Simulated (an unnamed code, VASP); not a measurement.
## Hf in VASP and in the unnamed code

Contents of INCAR:

```
SYSTEM = Hf
ALGO     = Normal         ! electronic algorithm
EDIFF    = 1E-6           ! SCF threshold, eV
ENCUT    = 520            ! plane-wave cutoff, eV
GGA      = PS             ! functional
ISIF     = 2              ! what is computed and relaxed
ISMEAR   = -1             ! smearing method
LASPH    = .True.         ! aspherical terms in the spheres
LCHARG   = .True.         ! write CHGCAR
LELF     = .True.         ! ELF
LREAL    = .False.        ! projectors in reciprocal space
LVHAR    = .True.       
LWAVE    = .False.        ! write WAVECAR
NBANDS   = 17             ! bands
NELM     = 100            ! most SCF steps
PREC     = Accurate       ! precision mode
SIGMA    = 0.05           ! smearing width, eV
```

KPOINTS

```
k-points
0
Gamma
  13 13 7
  0 0 0
```

File POSCAR:

```
Hf
1.0
    3.1966985242      0.0479504779      0.0479504779
   -1.5568229302      2.7444468913      0.0175510930
    0.0758670000      0.0758670000      5.0578000000
Hf
2
Direct
    0.3333333333      0.6666666667      0.2500000000
    0.6666666667      0.3333333333      0.7500000000
```

Input for the unnamed code:

```yaml
crystal:
  lattice:
    - [3.1966985242, 0.0479504779, 0.0479504779]
    - [-1.5568229302, 2.7444468913, 0.017551093]
    - [0.075867, 0.075867, 5.0578]
  atoms:
    - { symbol: Hf, position: [0.3333333333, 0.6666666667, 0.25] }
    - { symbol: Hf, position: [0.6666666667, 0.3333333333, 0.75] }
kpoints:
  mp_grid: { grid: [13, 13, 7] }
  band_path:
    path:
      - [0.0, 0.0, 0.0]
      - [0.0, -0.5, 0.0]
      - [0.0, 0.0, 0.5]
      - [0.0, 0.0, 0.0]
      - [-0.5, 0.0, 0.0]
      - [-0.5, 0.5, -0.5]
      - [0.0, 0.0, 0.0]
      - [-0.5, 0.0, -0.5]
      - [-0.5, 0.5, 0.0]
    npoints: 5
scf:
  occupations: { method: fermi_dirac, width: 0.05 }
hamiltonian:
  xc: pbesol
  pseudopotentials: { kind: all_electron, lapw: { basis_error: 0.0005 } }
output:
  forces: true
  stress: true
  eigenvalues: true
```

Change from the starting cell: equal xy, yz and zx shear strains of +3 %.

Alike in both runs: task single point; functional PBEsol; k mesh 13 × 13 × 7; occupations fermi-dirac, width 0.05 eV; no spin polarisation.

```csv
,VASP,unnamed code
version,VASP 6.6.1,unnamed code
potentials or method,"VASP PAW PBE potentials, release 64 (Hf_pv), cutoff 520 eV","all-electron LAPW, scalar-relativistic"
```

```tsv
	VASP	unnamed code	unnamed code less VASP
pressure (GPa)	-4.0	-3.7	+0.39
traceless stress, the component that is largest in VASP (GPa)	-1.86	-1.86	-0.002
rms of the force components (eV/Å)	0.037	0.038	+0.0006
```

VASP's potentials were made for PBE, not for PBEsol. Atom by atom the forces differ by 0.001 eV/Å (rms over components). The unnamed code ran all-electron here, and VASP with PAW potentials.

Neither program's run includes spin-orbit coupling.

Run times:

- unnamed code: 235 s of wall time on 1 thread of an Arm Neoverse V2, started by `dft run input.yaml --threads 1 --pin off --max-ram 3072MiB --backend cpu --events-out ev --progress --plain --runs-dir out`.

Each run was timed once on a host shared with other jobs, which can slow it. A time includes anything else that the run computed. The unnamed code was a development build.
